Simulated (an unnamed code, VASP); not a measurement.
# Se: VASP beside the unnamed code

```
CELL_PARAMETERS angstrom
4.11588 0.00000 0.00000
0.00000 8.23882 0.00000
0.00000 0.00000 2.71733
ATOMIC_POSITIONS crystal
Se 0.68500 0.38090 0.50005
Se 0.81500 0.88090 0.49995
Se 0.31500 0.61910 0.50005
Se 0.18500 0.11910 0.49995
```

Alike in both runs: task relaxation of cell and atoms; functional PBE; dispersion D3(BJ); k mesh 10 × 6 × 16; occupations gaussian, width 0.1 eV; no spin polarisation.

```csv
,VASP,unnamed code
version,VASP 6.6.1,unnamed code
potentials or method,"VASP PAW PBE potentials, release 64 (Se)","scalar-relativistic, plane waves, PAW"
plane-wave cutoff (eV),500,420
valence electrons in the cell,24,64
```

VASP gave:

- gap on the k mesh at the Fermi level, each at its own relaxed structure (eV): none
- relaxed volume (Å³/atom): 23.06
- relaxed length of the cell vector where the two differ most in proportion (Å): 8.243

Q: Which values does the unnamed code return?

A: gap on the k mesh at the Fermi level, each at its own relaxed structure (eV): none; relaxed volume (Å³/atom): 23.04; relaxed length of the cell vector where the two differ most in proportion (Å): 8.239.

A gap of «none» marks a metal or a gap that the smearing closes. VASP's potentials hold 24 valence electrons a cell and the unnamed code's 64, so a difference there can come from the potentials and not from the codes.
